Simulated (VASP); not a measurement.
## Na: single point with PBE

Crystal: Na.

```
Na
1.0
     3.95535    0.00000    0.00000
    -1.97768    3.42543    0.00000
     0.00000    0.00000    5.84630
Na
2
Direct
  0.33333 0.66667 0.25000
  0.66667 0.33333 0.75000
```

This cell differs from its parent crystal: strain +0.050 along x and y, -0.050 along z.

```
Program             : VASP 6.6.1
Task                : single point
Functional          : PBE
Potentials or basis : VASP PAW PBE potentials, release 64 (Na_pv)
Cutoff              : 520 eV
k mesh              : 15 × 15 × 8
Occupations         : gaussian, width 0.15 eV
Spin                : no spin polarisation
```

```json
{"Pressure": "-0.4 GPa", "Band gap on the k mesh": "zero (bands 7 and 8 overlap by 3.86 eV)"}
```

Stress tensor (GPa, compression positive):
```
-0.66  0.00  0.00
 0.00 -0.66  0.00
 0.00  0.00  0.11
```

Levels at points of the mesh, in eV from the Fermi level:
```csv
k point,band 4,band 5,band 6,band 7,band 8,band 9,band 10,band 11
"(0.00, 0.00, 0.00)",-24.96,-24.96,-24.96,-3.15,1.01,1.49,8.84,8.84
"(0.00, 0.00, 0.50)",-24.97,-24.97,-24.97,-2.02,-2.02,6.42,6.42,9.52
```

It took 3 min on 1 thread of Oxide Virtual Turin-like Processor, with other jobs on the host, peak memory 0.23 GiB.

Caveat: the cell differs from its parent crystal (strain +0.050 along x and y, -0.050 along z).
